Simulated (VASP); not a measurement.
# Ca2Si3N3: single point with PBE

Ca2Si3N3:

```
Ca Si N
1.0
     3.50962    2.02628    2.81493
    -3.50962    2.02628    2.81493
     0.00000   -4.05256    2.81493
Ca Si N
2 3 3
Direct
  0.81985 0.81985 0.81985
  0.18015 0.18015 0.18015
  0.30674 0.50000 0.69326
  0.69326 0.30674 0.50000
  0.50000 0.69326 0.30674
  0.69260 0.00000 0.30740
  0.30740 0.69260 0.00000
  0.00000 0.30740 0.69260
```

The cell was generated, and may not be a known phase.

- Program: VASP 6.6.1
- Task: single point
- Functional: PBE
- Potentials or basis: VASP PAW PBE potentials, release 64 (Ca_sv, Si, N)
- Cutoff: 520 eV
- k mesh: 6 × 6 × 6
- Occupations: gaussian, width 0.1 eV
- Spin: no spin polarisation
- Dipole correction: no
- Further INCAR settings: ALGO = Fast; EDIFF = 1e-06; NBANDS = 34

```json
{"Pressure": "0.0 GPa", "Largest force": "0.018 eV/Å", "Band gap on the k mesh": "zero (an odd number of electrons rules out a gap without spin polarisation)"}
```

Forces on the atoms (eV/Å):
```
Ca   0.000  0.000  0.003
Ca   0.000  0.000 -0.003
Si   0.003  0.006  0.000
Si  -0.006  0.000  0.000
Si   0.003 -0.006  0.000
N   -0.009 -0.016  0.000
N    0.018  0.000  0.000
N   -0.009  0.016  0.000
```

Levels at points of the mesh, in eV from the Fermi level:
| k point | band 20 | band 21 | band 22 | band 23 | band 24 | band 25 | band 26 | band 27 | band 28 | band 29 |
| --- | --- | --- | --- | --- | --- | --- | --- | --- | --- | --- |
| (0.00, 0.00, 0.00) | -3.89 | -2.50 | -2.50 | -2.45 | 0.01 | 0.27 | 2.30 | 2.53 | 2.53 | 3.11 |
| (0.50, 0.00, 0.00) | -3.79 | -3.39 | -2.44 | -1.66 | -0.33 | 0.86 | 2.17 | 2.42 | 2.77 | 3.12 |
| (0.50, 0.50, 0.00) | -3.80 | -2.88 | -1.71 | -1.41 | -0.03 | 0.90 | 1.85 | 1.97 | 2.47 | 2.69 |
| (0.50, 0.50, 0.50) | -3.29 | -3.29 | -1.04 | -1.04 | -0.52 | 1.37 | 1.37 | 2.17 | 2.32 | 2.32 |

Run time: 2.5 min on 1 thread of Oxide Virtual Turin-like Processor (shared host), peak memory 0.27 GiB.

Caveat: an odd number of electrons without spin polarisation forces a metal; a magnetic or distorted state may lie lower.
